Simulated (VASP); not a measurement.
Crystal: NbC (Niobocarbide).

```xyz
2
Lattice="0.0000 2.2493 2.2493 2.2493 0.0000 2.2493 2.2493 2.2493 0.0000" Properties=species:S:1:pos:R:3 pbc="T T T"
Nb    0.0000    0.0000    0.0000
C     2.2493    2.2493    2.2493
```

Base run:

* Program: VASP 6.6.1
* Functional: PBEsol
* Potentials or basis: VASP PAW PBE potentials, release 64 (Nb_sv, C)
* Cutoff: 600 eV
* k mesh: 10 × 10 × 10
* Occupations: fermi-dirac, width 0.05 eV
* Spin: no spin polarisation

Its results: pressure -10.4 GPa.

Q: The run is repeated on the same cell with these changes: functional from PBEsol to PBE. What comes out?

A: Pressure -3.4 GPa.

PBE binds less tightly than PBEsol, so the same cell stands under more pressure.

Caveats: the PAW data sets were made with another functional, which shifts forces and pressure a little (some runs).

Of two timed runs behind this (inputs of 2 atoms), the shorter took 24 s of wall time and the longer 25 s, on one MPI rank of Intel Xeon 6975P-C or Intel Xeon Platinum 8375C (Ice Lake). The hosts were shared, so the times are rough.
